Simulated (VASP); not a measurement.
# BaZrO3 (Pm-3m) in VASP: single point with PBE

Aim: the single point of BaZrO3 with PBE.

All numbers are computed with VASP 6.6.1; they aren't measurements. Logs are shortened: lines on timing, memory, paths and dates and some standing lists are left out, and cuts for length are marked.

## 1. The cell of the first run

Symmetry: Pm-3m, No. 221, cubic system. The conventional cell has a = 4.227 Å, b = 4.227 Å, c = 4.227 Å, α = 90.00°, β = 90.00°, γ = 90.00°. Ba (site symmetry m-3m) has 12 O at 2.99 Å and 8 Zr at 3.66 Å within 3.9 Å. Within 2.8 Å of Zr (site symmetry m-3m) lie 6 O at 2.11 Å. O (site symmetry 4/mmm) has 2 Zr at 2.11 Å within 2.8 Å.

## 2. Single point, PBE

File INCAR:

```
PREC     = Accurate       # precision mode
ENCUT    = 600            # plane-wave cutoff, eV
EDIFF    = 1E-6           # SCF threshold, eV
ISMEAR   = 0              # smearing method
SIGMA    = 0.02           # smearing width, eV
LREAL    = F              # projectors in reciprocal space
LASPH    = T              # aspherical terms in the spheres
NELM     = 120            # most SCF steps
ALGO     = Normal         # electronic algorithm
ISIF     = 2              # what is computed and relaxed
LWAVE    = F              # write WAVECAR
LCHARG   = T              # write CHGCAR
GGA      = PE             # functional
LELF     = T              # ELF
LVHAR    = T            
NBANDS   = 28             # bands
GGA_COMPAT= F
```

File KPOINTS:

```
regular mesh
0
Gamma
  6 6 6
```

File POSCAR:

```
BaZrO3
1.0
    4.2272125055      0.0000000000      0.0000000000
    0.0000000000      4.2272125055      0.0000000000
    0.0000000000      0.0000000000      4.2272125055
Ba Zr O
1 1 3
Direct
    0.0000000000      0.0000000000      0.0000000000
    0.5000000000      0.5000000000      0.5000000000
    0.5000000000      0.5000000000      0.0000000000
    0.0000000000      0.5000000000      0.5000000000
    0.5000000000      0.0000000000      0.5000000000
```

Potentials or basis: VASP PAW PBE potentials, release 64 (Ba_sv, Zr_sv, O).

Command:

```
> cat potpaw_PBE.64/Ba_sv/POTCAR potpaw_PBE.64/Zr_sv/POTCAR potpaw_PBE.64/O/POTCAR > POTCAR
> mpirun -np 1 vasp_std > vasp.out
```

OUTCAR:

```text
PREC = Accurate
   ENCUT = 600
   EDIFF = 1E-6
   ISMEAR = 0
   LREAL = F
   LASPH = T
   NELM = 120
   ISIF = 2
   GGA = PE

 ion  position               nearest neighbor table
   1  0.000  0.000  0.000-   3 2.99   4 2.99   5 2.99   4 2.99   5 2.99   3 2.99   4 2.99   4 2.99
                             3 2.99   5 2.99   5 2.99   3 2.99   2 3.66   2 3.66   2 3.66   2 3.66
   2  0.500  0.500  0.500-   3 2.11   4 2.11   5 2.11   3 2.11   5 2.11   4 2.11   1 3.66   1 3.66
                             1 3.66   1 3.66   1 3.66   1 3.66   1 3.66   1 3.66
   3  0.500  0.500  0.000-   2 2.11   2 2.11   1 2.99   1 2.99   1 2.99   1 2.99
   4  0.000  0.500  0.500-   2 2.11   2 2.11   1 2.99   1 2.99   1 2.99   1 2.99
   5  0.500  0.000  0.500-   2 2.11   2 2.11   1 2.99   1 2.99   1 2.99   1 2.99

  LATTYP: Found a simple cubic cell.
 ALAT       =     4.2272125055

  Lattice vectors:

 A1 = (   4.2272125055,   0.0000000000,   0.0000000000)
 A2 = (   0.0000000000,   4.2272125055,   0.0000000000)
 A3 = (   0.0000000000,   0.0000000000,   4.2272125055)

Analysis of symmetry for initial positions (statically):
=====================================================================
 Subroutine PRICEL returns:
 Original cell was already a primitive cell.

 Routine SETGRP: Setting up the symmetry group for a
 simple cubic supercell.

 Subroutine GETGRP returns: Found 48 space group operations
 (whereof 48 operations were pure point group operations)
 out of a pool of 48 trial point group operations.

The static configuration has the point symmetry O_h .

Analysis of symmetry for dynamics (positions and initial velocities):
=====================================================================
 Subroutine PRICEL returns:
 Original cell was already a primitive cell.

 Routine SETGRP: Setting up the symmetry group for a
 simple cubic supercell.

 Subroutine GETGRP returns: Found 48 space group operations
 (whereof 48 operations were pure point group operations)
 out of a pool of 48 trial point group operations.

The dynamic configuration has the point symmetry O_h .

 Subroutine INISYM returns: Found 48 space group operations
 (whereof 48 operations are pure point group operations),
 and found     1 'primitive' translations

----------------------------------------------------------------------------------------

                                     Primitive cell

  volume of cell :      75.5374

  direct lattice vectors                    reciprocal lattice vectors
     4.227212505  0.000000000  0.000000000     0.236562510  0.000000000  0.000000000
     0.000000000  4.227212505  0.000000000     0.000000000  0.236562510  0.000000000
     0.000000000  0.000000000  4.227212505     0.000000000  0.000000000  0.236562510

  length of vectors
     4.227212505  4.227212505  4.227212505     0.236562510  0.236562510  0.236562510

  position of ions in fractional coordinates (direct lattice)
     0.000000000  0.000000000  0.000000000
     0.500000000  0.500000000  0.500000000
     0.500000000  0.500000000  0.000000000
     0.000000000  0.500000000  0.500000000
     0.500000000  0.000000000  0.500000000

  ion indices of the primitive-cell ions
   primitive index   ion index
                 1           1
                 2           2
                 3           3
                 4           4
                 5           5

----------------------------------------------------------------------------------------

 KPOINTS: regular mesh

Automatic generation of k-mesh.
 Grid dimensions read from file:
 generate k-points for:    6    6    6

 Generating k-lattice:

  Cartesian coordinates                     Fractional coordinates (reciprocal lattice)
     0.039427085  0.000000000  0.000000000     0.166666667  0.000000000  0.000000000
     0.000000000  0.039427085  0.000000000     0.000000000  0.166666667  0.000000000
     0.000000000  0.000000000  0.039427085     0.000000000  0.000000000  0.166666667

  Length of vectors
     0.039427085  0.039427085  0.039427085

  Shift w.r.t. Gamma in fractional coordinates (k-lattice)
     0.000000000  0.000000000  0.000000000

 Subroutine IBZKPT returns following result:
 ===========================================

 Found     20 irreducible k-points:

 Following reciprocal coordinates:
            Coordinates               Weight
  0.000000  0.000000  0.000000      1.000000
  0.166667  0.000000  0.000000      6.000000
  0.333333  0.000000  0.000000      6.000000
  0.500000  0.000000  0.000000      3.000000
  0.166667  0.166667  0.000000     12.000000
  0.333333  0.166667  0.000000     24.000000
[... 12 lines left out ...]
  0.500000  0.500000  0.333333      6.000000
  0.500000  0.500000  0.500000      1.000000
   k-points           NKPTS =     20   k-points in BZ     NKDIM =     20   number of bands    NBANDS=     28
   number of dos      NEDOS =    301   number of ions     NIONS =      5
   total plane-waves  NPLWV =  46656
   dimension x,y,z NGX =    36 NGY =   36 NGZ =   36
   dimension x,y,z NGXF=    72 NGYF=   72 NGZF=   72
   ions per type =               1   1   3
   NGX,Y,Z   is equivalent  to a cutoff of  14.16, 14.16, 14.16 a.u.
   NGXF,Y,Z  is equivalent  to a cutoff of  28.32, 28.32, 28.32 a.u.
 SYSTEM =  unknown system
   PREC   = accura    normal or accurate (medium, high low for compatibility)
   ISTART =      0    job   : 0-new  1-cont  2-samecut
   ICHARG =      2    charge: 1-file 2-atom 10-const
   ISPIN  =      1    spin polarized calculation?
   LNONCOLLINEAR =      F non collinear calculations
   LSORBIT =      F    spin-orbit coupling
   LASPH  =      T    aspherical Exc in radial PAW
   ENCUT  =  600.0 eV  44.10 Ry    6.64 a.u.   8.44  8.44  8.44*2*pi/ulx,y,z
   NELM   =    120;   NELMIN=  2; NELMDL= -5     # of ELM steps
   EDIFF  = 0.1E-05   stopping-criterion for ELM
   LREAL  =      F    real-space projection
   EDIFFG = 0.1E-04   stopping-criterion for IOM
   NSW    =      0    number of steps for IOM
   IBRION =     -1    ionic relax: 0-MD 1-quasi-New 2-CG
   NFREE  =      0    steps in history (QN), initial steepest desc. (CG)
   ISIF   =      2    stress and relaxation
   ISYM   =      2    0-nonsym 1-usesym 2-fastsym
   POTIM  = 0.5000    time-step for ionic-motion
   TEBEG  =    0.0;   TEEND  =   0.0 temperature during run
   PSTRESS=    0.0 pullay stress
   NELECT =      40.0000    total number of electrons
   NUPDOWN=      -1.0000    fix difference up-down
   EMIN   =  10.00;   EMAX   =-10.00  energy-range for DOS
   EFERMI =   0.00;   METHOD = LEGACY
   ISMEAR =     0;   SIGMA  =   0.02  broadening in eV -4-tet -1-fermi 0-gaus
   EFERMI_NEDOS =   21; number of points for ismear=-14 and -15
   IALGO  =     38    algorithm
   IMIX   =      4    mixing-type and parameters
     AMIX     =   0.40;   BMIX     =  1.00
     AMIX_MAG =   1.60;   BMIX_MAG =  1.00
  volume/ion in A,a.u.               =      15.11       101.95
  Fermi-wavevector in a.u.,A,eV,Ry     =   1.324466  2.502877 23.867471  1.754210
  Thomas-Fermi vector in A             =   2.453998
   LORBIT       =      0    0 simple, 1 ext, 2 COOP (PROOUT), +10 PAW based schemes
   GGA     = PE    functional components
   LHFCALC =     F    Hartree Fock is set to
   AEXX    =    0.0000 exact exchange contribution
   IVDW    =     0    specifies the selected vdW correction
   LEPSILON=     F    determine dielectric tensor
   LRPA    =     F    only Hartree local field effects (RPA)
 non-spin polarized calculation
 Gauss-broadening in eV      SIGMA  =   0.02
  energy-cutoff  :      600.00
  volume of cell :       75.54
 maximum number of plane-waves:      2560
 NGX is ok and might be reduce to    36
   NGX = 17   NGY = 17   NGZ = 17

 number of electron      40.0000022 magnetization

 Free energy of the ion-electron system (eV)
  ---------------------------------------------------
  ext. energy  EPLUGINS =         0.00000000
  ---------------------------------------------------
  free energy    TOTEN  =       -41.73101571 eV

  energy without entropy =      -41.73101571  energy(sigma->0) =      -41.73101571

 E-fermi :   3.7982     XC(G=0): -10.6424

 val. band max:        3.6073431959   @ k =   0.5000   0.5000   0.5000
 cond. band min:       6.7405379218   @ k =   0.0000   0.0000   0.0000
 fundamental gap:      3.1331947259
 Fermi energy:         3.7981973041

 k-point     1 :       0.0000    0.0000    0.0000
  band No.  band energies     occupation
      1     -43.5717      2.00000
      2     -21.7869      2.00000
      3     -21.6991      2.00000
      4     -21.6991      2.00000
      5     -21.6991      2.00000
      6     -12.7192      2.00000
[... 20 lines left out ...]
     27      10.7869      0.00000
     28      10.7869      0.00000

 k-point     2 :       0.1667    0.0000    0.0000
  band No.  band energies     occupation
      1     -43.5710      2.00000
      2     -21.8704      2.00000
      3     -21.6976      2.00000
      4     -21.6976      2.00000
      5     -21.6585      2.00000
      6     -12.7189      2.00000
[... 20 lines left out ...]
     27      10.7874      0.00000
     28      11.6178      0.00000

 k-point     3 :       0.3333    0.0000    0.0000
  band No.  band energies     occupation
      1     -43.5696      2.00000
      2     -21.9937      2.00000
      3     -21.6946      2.00000
      4     -21.6946      2.00000
      5     -21.6170      2.00000
      6     -12.8078      2.00000
[... 20 lines left out ...]
     27      11.0938      0.00000
     28      11.1894      0.00000

 k-point     4 :       0.5000    0.0000    0.0000
  band No.  band energies     occupation
      1     -43.5688      2.00000
      2     -22.0490      2.00000
      3     -21.6931      2.00000
      4     -21.6931      2.00000
      5     -21.6006      2.00000
      6     -12.8605      2.00000
[... 454 lines left out ...]
     27      11.7146      0.00000
     28      12.3849      0.00000

 k-point    19 :       0.5000    0.5000    0.3333
  band No.  band energies     occupation
      1     -43.5639      2.00000
      2     -21.9070      2.00000
      3     -21.9070      2.00000
      4     -21.8526      2.00000
      5     -21.6810      2.00000
      6     -11.8369      2.00000
[... 20 lines left out ...]
     27      11.9691      0.00000
     28      12.7003      0.00000

 k-point    20 :       0.5000    0.5000    0.5000
  band No.  band energies     occupation
      1     -43.5632      2.00000
      2     -21.9050      2.00000
      3     -21.9050      2.00000
      4     -21.9050      2.00000
      5     -21.6729      2.00000
      6     -11.5784      2.00000
[... 20 lines left out ...]
     27      12.5844      0.00000
     28      12.5844      0.00000

------------------------ aborting loop because EDIFF is reached ----------------------------------------

  FORCE on cell =-STRESS in cart. coord.  units (eV):
  Direction    XX          YY          ZZ          XY          YZ          ZX
  --------------------------------------------------------------------------------------
  -------------------------------------------------------------------------------------
  Total        0.3711380      0.3711380      0.3711380     -0.0000000      0.0000000     -0.0000000
  in kB        7.8719771      7.8719771      7.8719771     -0.0000000      0.0000000     -0.0000000
  external PRESSURE =       7.8719771 kB  Pullay stress =       0.0000000 kB

 VOLUME and BASIS-vectors are now :
 -----------------------------------------------------------------------------
  energy-cutoff  :      600.00
  volume of cell :       75.54
      direct lattice vectors                 reciprocal lattice vectors
     4.227212505  0.000000000  0.000000000     0.236562510  0.000000000  0.000000000
     0.000000000  4.227212505  0.000000000     0.000000000  0.236562510  0.000000000
     0.000000000  0.000000000  4.227212505     0.000000000  0.000000000  0.236562510

 POSITION                                       TOTAL-FORCE (eV/Angst)
 -----------------------------------------------------------------------------------
      0.00000      0.00000      0.00000         0.000000      0.000000      0.000000
      2.11361      2.11361      2.11361         0.000000      0.000000      0.000000
      2.11361      2.11361      0.00000         0.000000      0.000000      0.000000
      0.00000      2.11361      2.11361         0.000000      0.000000      0.000000
      2.11361      0.00000      2.11361         0.000000      0.000000      0.000000
 -----------------------------------------------------------------------------------
    total drift:                                0.000000      0.000000      0.000000

  FREE ENERGIE OF THE ION-ELECTRON SYSTEM (eV)
  ---------------------------------------------------
  free  energy   TOTEN  =       -41.7310157087 eV

  energy  without entropy=      -41.7310157087  energy(sigma->0) =      -41.73101571
```

Wall time 29 s (1 thread of Intel Xeon 8481C, shared host); peak memory 0.23 GiB.

Results:

| Quantity | Value |
| --- | --- |
| Free energy | -41.7310 eV |
| Pressure | 0.8 GPa |
| Band gap on the k mesh | 3.13 eV (least direct gap 3.38 eV) |

Caveat: spin-orbit coupling is left out, which moves the levels of the heavy elements.
